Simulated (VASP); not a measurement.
Runs of VASP 6.6.1 on SiC. The structure is that of space group F-43m (No. 216), or close to it. The cells are those of the table. 

```csv
cell,gap on the mesh (eV),pressure (GPa)
"a = 3.096 Å, angles 60.0°, 2 atoms",1.74,-3.7
"a = 3.088, b = 3.088, c = 3.080 Å, angles 60.1, 60.1, 59.8°, 2 atoms",1.70,-1.5
"a = 3.073, b = 3.073, c = 3.080 Å, angles 59.9, 59.9, 60.2°, 2 atoms",1.67,(a)
"a = 3.065 Å, angles 60.0°, 2 atoms",(b),3.1
```

Alike in all rows: task single point; level r2SCAN; potentials or basis VASP PAW PBE potentials, release 64 (Si, C); no spin polarisation; k mesh 8 × 8 × 8; cutoff (eV) 660; smearing gaussian 0.01 eV.

**Question.** Fill in the values left out.

**Answer.** (a) 0.8; (b) 1.72.

Caveats: the PAW data sets were made with another functional, which shifts forces and pressure a little; the cell stands under tension (at least some runs); the cell stands under pressure (at least some runs).

A k mesh can miss the band edges.

Timing: 4 timed runs behind this (r2SCAN single point; inputs of 2 atoms) took 40 to 90 s of wall time each, on one MPI rank of Intel Xeon (Emerald Rapids) or Intel Xeon 8481C. Launch command: `mpirun -np 1 vasp_std > vasp.out`. The hosts were shared, so the times are rough.
